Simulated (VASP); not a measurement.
# MoS2: single point with PBEsol+D3(BJ)

MoS2, a slab with vacuum:

```
S Mo
1.0
     3.14911    0.00000    0.00000
    -1.57456    2.72721    0.00000
     0.00000    0.00000   24.52000
S Mo
2 1
Direct
  0.66667 0.33333 0.31630
  0.66667 0.33333 0.44277
  0.33333 0.66667 0.37955
```

```yaml
Program: VASP 6.6.1
Task: single point
Functional: PBEsol
Dispersion: D3(BJ)
Potentials_or_basis: VASP PAW PBE potentials, release 64 (S, Mo_sv)
Cutoff: 400 eV
k_mesh: 12 × 12 × 1
Occupations: gaussian, width 0.04 eV
Spin: no spin polarisation
Dipole_correction: yes
Further_INCAR_settings: ALGO = Normal; EDIFF = 1e-06; NBANDS = 20; NELMDL = -8
```

```yaml
Largest_force: 0.053 eV/Å
Band_gap_on_the_k_mesh: 1.77 eV
Dispersion_energy_per_atom: -0.245 eV
```

Forces in eV/Å, atoms in the order of the input:
```
S    0.000  0.000 -0.040
S    0.000  0.000  0.053
Mo   0.000  0.000 -0.012
```

Levels at points of the mesh, in eV from the valence-band top:
```csv
k point,band 9,band 10,band 11,band 12,band 13,band 14,band 15,band 16,band 17,band 18
"(0.00, 0.00, 0.00)",-2.65,-1.80,-1.49,-1.49,-0.02,2.89,2.89,3.18,3.18,5.53
"(0.50, 0.00, 0.00)",-4.16,-3.22,-1.88,-0.91,-0.64,2.38,2.91,3.98,4.51,6.21
```

Run time: 86 s on 1 thread of Intel Xeon 8481C, with other jobs on the host, peak memory 0.29 GiB.

Caveat: the PAW data sets were made with another functional, which shifts forces and pressure a little.
